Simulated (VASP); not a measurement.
# La2O3 (P-3m1) in VASP: single point with PBE

Aim: the single point of La2O3 with PBE.

Program: VASP 6.6.1. These are calculated values, not measurements. Logs are shortened: lines on timing, memory, paths and dates and some standing lists are left out, and cuts for length are marked.

### 1 The cell of the first run

Symmetry: P-3m1, No. 164, trigonal system. Conventional cell: a = 3.941 Å, b = 3.941 Å, c = 6.188 Å, α = 90.00°, β = 90.00°, γ = 120.00°. La (site symmetry 3m) has 7 O at 2.37 to 2.74 Å within 3.1 Å. O (site symmetry 3m) has 4 La at 2.37 to 2.46 Å and 6 O at 2.90 to 3.16 Å within 3.2 Å. O (site symmetry -3m) has 6 La at 2.74 Å and 6 O at 3.16 Å within 3.6 Å.

### 2 Single point, PBE

INCAR reads:

```
SYSTEM = La2O3
PREC = Accurate
ENCUT = 600
EDIFF = 1E-6
ISMEAR = 0
SIGMA = 0.02
LREAL = .FALSE.
LASPH = .TRUE.
NELM = 200
ALGO = Normal
ISIF = 2
LWAVE = .FALSE.
LCHARG = .FALSE.
GGA = PE
NBANDS = 28
GGA_COMPAT = .FALSE.
LMAXMIX = 6
```

KPOINTS reads:

```
regular mesh
0
G
  9 9 4
  0 0 0
```

POSCAR reads:

```
La2O3
1.0
    3.9405743516      0.0000000000      0.0000000000
   -1.9702871758      3.4126374940      0.0000000000
    0.0000000000      0.0000000000      6.1878350477
La O
2 3
Direct
    0.6666666667      0.3333333333      0.7526309809
    0.3333333333      0.6666666667      0.2473690191
    0.6666666667      0.3333333333      0.3546902254
    0.3333333333      0.6666666667      0.6453097746
    0.0000000000      0.0000000000      0.0000000000
```

Potentials or basis: VASP PAW PBE potentials, release 64 (La, O).

On the command line:

```sh
> cat potpaw_PBE.64/La/POTCAR potpaw_PBE.64/O/POTCAR > POTCAR
> mpirun -np 1 vasp_std > vasp.out
```

OUTCAR:

```text
SYSTEM = La2O3
   PREC = Accurate
   ENCUT = 600
   EDIFF = 1E-6
   ISMEAR = 0
   LREAL = .FALSE.
   LASPH = .TRUE.
   NELM = 200
   ISIF = 2
   GGA = PE

 ion  position               nearest neighbor table
   1  0.667  0.333  0.753-   4 2.37   4 2.37   4 2.37   3 2.46   5 2.74   5 2.74   5 2.74
   2  0.333  0.667  0.247-   3 2.37   3 2.37   3 2.37   4 2.46   5 2.74   5 2.74   5 2.74
   3  0.667  0.333  0.355-   2 2.37   2 2.37   2 2.37   1 2.46
   4  0.333  0.667  0.645-   1 2.37   1 2.37   1 2.37   2 2.46
   5  0.000  0.000  0.000-   1 2.74   2 2.74   1 2.74   2 2.74   1 2.74   2 2.74

  LATTYP: Found a hexagonal cell.
 ALAT       =     3.9405743516
 C/A-ratio  =     1.5702876017

  Lattice vectors:

 A1 = (   3.9405743516,   0.0000000000,   0.0000000000)
 A2 = (  -1.9702871758,   3.4126374940,   0.0000000000)
 A3 = (   0.0000000000,   0.0000000000,   6.1878350477)

Analysis of symmetry for initial positions (statically):
=====================================================================
 Subroutine PRICEL returns:
 Original cell was already a primitive cell.

 Routine SETGRP: Setting up the symmetry group for a
 hexagonal supercell.

 Subroutine GETGRP returns: Found 12 space group operations
 (whereof 12 operations were pure point group operations)
 out of a pool of 24 trial point group operations.

The static configuration has the point symmetry D_3d.

Analysis of symmetry for dynamics (positions and initial velocities):
=====================================================================
 Subroutine PRICEL returns:
 Original cell was already a primitive cell.

 Routine SETGRP: Setting up the symmetry group for a
 hexagonal supercell.

 Subroutine GETGRP returns: Found 12 space group operations
 (whereof 12 operations were pure point group operations)
 out of a pool of 24 trial point group operations.

The dynamic configuration has the point symmetry D_3d.

 Subroutine INISYM returns: Found 12 space group operations
 (whereof 12 operations are pure point group operations),
 and found     1 'primitive' translations

----------------------------------------------------------------------------------------

                                     Primitive cell

  volume of cell :      83.2125

  direct lattice vectors                    reciprocal lattice vectors
     3.940574352  0.000000000  0.000000000     0.253770113  0.146514243  0.000000000
    -1.970287176  3.412637494  0.000000000     0.000000000  0.293028487  0.000000000
     0.000000000  0.000000000  6.187835048     0.000000000  0.000000000  0.161607411

  length of vectors
     3.940574352  3.940574352  6.187835048     0.293028487  0.293028487  0.161607411

  position of ions in fractional coordinates (direct lattice)
     0.666666667  0.333333333  0.752630981
     0.333333333  0.666666667  0.247369019
     0.666666667  0.333333333  0.354690225
     0.333333333  0.666666667  0.645309775
     0.000000000  0.000000000  0.000000000

  ion indices of the primitive-cell ions
   primitive index   ion index
                 1           1
                 2           2
                 3           3
                 4           4
                 5           5

----------------------------------------------------------------------------------------

 KPOINTS: regular mesh

Automatic generation of k-mesh.
 Grid dimensions read from file:
 generate k-points for:    9    9    4

 Generating k-lattice:

  Cartesian coordinates                     Fractional coordinates (reciprocal lattice)
     0.028196679  0.016279360  0.000000000     0.111111111  0.000000000  0.000000000
     0.000000000  0.032558721  0.000000000     0.000000000  0.111111111  0.000000000
     0.000000000  0.000000000  0.040401853     0.000000000  0.000000000  0.250000000

  Length of vectors
     0.032558721  0.032558721  0.040401853

  Shift w.r.t. Gamma in fractional coordinates (k-lattice)
     0.000000000  0.000000000  0.000000000

 Subroutine IBZKPT returns following result:
 ===========================================

 Found     43 irreducible k-points:

 Following reciprocal coordinates:
            Coordinates               Weight
  0.000000  0.000000  0.000000      1.000000
  0.111111  0.000000  0.000000      6.000000
  0.222222  0.000000  0.000000      6.000000
  0.333333  0.000000  0.000000      6.000000
  0.444444  0.000000  0.000000      6.000000
  0.111111  0.111111  0.000000      6.000000
[... 16 lines left out ...]
  0.222222  0.111111  0.250000     12.000000
 -0.111111  0.333333  0.250000     12.000000
 [... further k-points ...]
   k-points           NKPTS =     43   k-points in BZ     NKDIM =     43   number of bands    NBANDS=     28
   number of dos      NEDOS =    301   number of ions     NIONS =      5
   total plane-waves  NPLWV =  51200
   dimension x,y,z NGX =    32 NGY =   32 NGZ =   50
   dimension x,y,z NGXF=    64 NGYF=   64 NGZF=  100
   ions per type =               2   3
   NGX,Y,Z   is equivalent  to a cutoff of  13.50, 13.50, 13.43 a.u.
   NGXF,Y,Z  is equivalent  to a cutoff of  27.00, 27.00, 26.87 a.u.
 SYSTEM =  La2O3
   PREC   = accura    normal or accurate (medium, high low for compatibility)
   ISTART =      0    job   : 0-new  1-cont  2-samecut
   ICHARG =      2    charge: 1-file 2-atom 10-const
   ISPIN  =      1    spin polarized calculation?
   LNONCOLLINEAR =      F non collinear calculations
   LSORBIT =      F    spin-orbit coupling
   LASPH  =      T    aspherical Exc in radial PAW
   ENCUT  =  600.0 eV  44.10 Ry    6.64 a.u.   7.87  7.87 12.36*2*pi/ulx,y,z
   NELM   =    200;   NELMIN=  2; NELMDL= -5     # of ELM steps
   EDIFF  = 0.1E-05   stopping-criterion for ELM
   LREAL  =      F    real-space projection
   EDIFFG = 0.1E-04   stopping-criterion for IOM
   NSW    =      0    number of steps for IOM
   IBRION =     -1    ionic relax: 0-MD 1-quasi-New 2-CG
   NFREE  =      0    steps in history (QN), initial steepest desc. (CG)
   ISIF   =      2    stress and relaxation
   ISYM   =      2    0-nonsym 1-usesym 2-fastsym
   POTIM  = 0.5000    time-step for ionic-motion
   TEBEG  =    0.0;   TEEND  =   0.0 temperature during run
   PSTRESS=    0.0 pullay stress
   NELECT =      40.0000    total number of electrons
   NUPDOWN=      -1.0000    fix difference up-down
   EMIN   =  10.00;   EMAX   =-10.00  energy-range for DOS
   EFERMI =   0.00;   METHOD = LEGACY
   ISMEAR =     0;   SIGMA  =   0.02  broadening in eV -4-tet -1-fermi 0-gaus
   EFERMI_NEDOS =   21; number of points for ismear=-14 and -15
   IALGO  =     38    algorithm
   IMIX   =      4    mixing-type and parameters
     AMIX     =   0.40;   BMIX     =  1.00
     AMIX_MAG =   1.60;   BMIX_MAG =  1.00
  volume/ion in A,a.u.               =      16.64       112.31
  Fermi-wavevector in a.u.,A,eV,Ry     =   1.282425  2.423432 22.376335  1.644614
  Thomas-Fermi vector in A             =   2.414737
   LORBIT       =      0    0 simple, 1 ext, 2 COOP (PROOUT), +10 PAW based schemes
   GGA     = PE    functional components
   LHFCALC =     F    Hartree Fock is set to
   AEXX    =    0.0000 exact exchange contribution
   IVDW    =     0    specifies the selected vdW correction
   LEPSILON=     F    determine dielectric tensor
   LRPA    =     F    only Hartree local field effects (RPA)
 non-spin polarized calculation
 Gauss-broadening in eV      SIGMA  =   0.02
  energy-cutoff  :      600.00
  volume of cell :       83.21
 maximum number of plane-waves:      2802
   NGX = 15   NGY = 15   NGZ = 25

 number of electron      40.0000000 magnetization

 Free energy of the ion-electron system (eV)
  ---------------------------------------------------
  ext. energy  EPLUGINS =         0.00000000
  ---------------------------------------------------
  free energy    TOTEN  =       -41.83279667 eV

  energy without entropy =      -41.83279667  energy(sigma->0) =      -41.83279667

 E-fermi :   5.9796     XC(G=0): -10.3851

 val. band max:        5.7885109543   @ k =   0.4444   0.0000   0.5000
 cond. band min:       9.6663088609   @ k =   0.3333   0.3333   0.0000
 fundamental gap:      3.8777979066
 Fermi energy:         5.9795869307

 k-point     1 :       0.0000    0.0000    0.0000
  band No.  band energies     occupation
      1     -24.0595      2.00000
      2     -23.8407      2.00000
      3     -11.0756      2.00000
      4      -9.8494      2.00000
      5      -9.3917      2.00000
      6      -7.5228      2.00000
[... 20 lines left out ...]
     27      11.1074      0.00000
     28      11.2999      0.00000

 k-point     2 :       0.1111    0.0000    0.0000
  band No.  band energies     occupation
      1     -24.0395      2.00000
      2     -23.8320      2.00000
      3     -11.0773      2.00000
      4     -10.0780      2.00000
      5      -9.5563      2.00000
      6      -7.5700      2.00000
[... 20 lines left out ...]
     27      11.1912      0.00000
     28      11.3309      0.00000

 k-point     3 :       0.2222    0.0000    0.0000
  band No.  band energies     occupation
      1     -23.9865      2.00000
      2     -23.8115      2.00000
      3     -11.1367      2.00000
      4     -10.5594      2.00000
      5      -9.7565      2.00000
      6      -7.6795      2.00000
[... 20 lines left out ...]
     27      11.2231      0.00000
     28      11.2704      0.00000

 k-point     4 :       0.3333    0.0000    0.0000
  band No.  band energies     occupation
      1     -23.9199      2.00000
      2     -23.7932      2.00000
      3     -11.2874      2.00000
      4     -11.0226      2.00000
      5      -9.7084      2.00000
      6      -7.7926      2.00000
[... 578 lines left out ...]
     27      11.1237      0.00000
     28      11.2784      0.00000

 k-point    23 :       0.2222    0.1111    0.2500
  band No.  band energies     occupation
      1     -23.9223      2.00000
      2     -23.8193      2.00000
      3     -11.2682      2.00000
      4     -10.8590      2.00000
      5      -9.7374      2.00000
      6      -7.7823      2.00000
[... 20 lines left out ...]
     27      11.1890      0.00000
     28      11.2404      0.00000

 k-point    24 :      -0.1111    0.3333    0.2500
  band No.  band energies     occupation
      1     -23.9227      2.00000
      2     -23.8188      2.00000
      3     -11.2669      2.00000
      4     -10.9122      2.00000
      5      -9.5967      2.00000
      6      -7.8290      2.00000
[... 20 lines left out ...]
     27      11.1326      0.00000
     28      11.2154      0.00000

 [... further k-points ...]

------------------------ aborting loop because EDIFF is reached ----------------------------------------

  FORCE on cell =-STRESS in cart. coord.  units (eV):
  Direction    XX          YY          ZZ          XY          YZ          ZX
  --------------------------------------------------------------------------------------
  -------------------------------------------------------------------------------------
  Total       -0.2320779     -0.2320779     -0.1936648     -0.0000000      0.0000000      0.0000000
  in kB       -4.4684409     -4.4684409     -3.7288328     -0.0000000      0.0000000      0.0000000
  external PRESSURE =      -4.2219049 kB  Pullay stress =       0.0000000 kB

 VOLUME and BASIS-vectors are now :
 -----------------------------------------------------------------------------
  energy-cutoff  :      600.00
  volume of cell :       83.21
      direct lattice vectors                 reciprocal lattice vectors
     3.940574352  0.000000000  0.000000000     0.253770113  0.146514243  0.000000000
    -1.970287176  3.412637494  0.000000000     0.000000000  0.293028487  0.000000000
     0.000000000  0.000000000  6.187835048     0.000000000  0.000000000  0.161607411

 POSITION                                       TOTAL-FORCE (eV/Angst)
 -----------------------------------------------------------------------------------
      1.97029      1.13755      4.65716        -0.000000     -0.000000     -0.015662
     -0.00000      2.27509      1.53068         0.000000      0.000000      0.015662
      1.97029      1.13755      2.19476        -0.000000      0.000000     -0.004910
     -0.00000      2.27509      3.99307         0.000000     -0.000000      0.004910
      0.00000      0.00000      0.00000         0.000000      0.000000      0.000000
 -----------------------------------------------------------------------------------
    total drift:                               -0.000000      0.000000      0.000000

  FREE ENERGIE OF THE ION-ELECTRON SYSTEM (eV)
  ---------------------------------------------------
  free  energy   TOTEN  =       -41.8327966715 eV

  energy  without entropy=      -41.8327966715  energy(sigma->0) =      -41.83279667
```

Wall time 2.2 min (1 thread of Intel Xeon (Emerald Rapids), shared host); peak memory 0.29 GiB.

Results:

* Free energy: -41.8328 eV
* Pressure: -0.4 GPa
* Largest force: 0.016 eV/Å
* Band gap on the k mesh: 3.88 eV (least direct gap 3.98 eV)

Forces on the atoms (eV/Å):
```
La   0.000  0.000 -0.016
La   0.000  0.000  0.016
O    0.000  0.000 -0.005
O    0.000  0.000  0.005
O    0.000  0.000  0.000
```

Caveat: spin-orbit coupling is left out, which moves the levels of the heavy elements. A k mesh can miss the band edges.
